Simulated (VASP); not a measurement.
CoO, 2 atoms in the cell. It takes space group Fm-3m (No. 225, cubic). The conventional cell has a = 4.263 Å, b = 4.263 Å, c = 4.263 Å, α = 90.00°, β = 90.00°, γ = 90.00°. Co (site symmetry m-3m) has 6 O at 2.13 Å within 2.8 Å. O (site symmetry m-3m) has 6 Co at 2.13 Å within 2.8 Å. 

| Item | Value |
| --- | --- |
| Program | VASP 6.6.1 |
| Task | single point |
| Functional | PBE |
| Potentials or basis | VASP PAW PBE potentials, release 64 (Co, O) |
| Cutoff | 600 eV |
| k mesh | 8 × 8 × 8 |
| Occupations | gaussian, width 0.1 eV |
| Spin | no spin polarisation |
| Dipole correction | no |
| Further INCAR settings | ALGO = Normal; EDIFF = 1e-06; NBANDS = 14 |

Potentials or basis: VASP PAW PBE potentials, release 64 (Co, O).

Command:

```console
$ cat potpaw_PBE.64/Co/POTCAR potpaw_PBE.64/O/POTCAR > POTCAR
$ mpirun -np 1 vasp_std > vasp.out
```

Hardware: 1 thread of Intel Xeon 8481C, with other jobs on the host.

Task: How long does it take, and how much memory?

Result: It took 7.9 s on 1 thread of Intel Xeon 8481C (shared host), peak memory 0.14 GiB. Counts: scf iterations 14, k points 29.
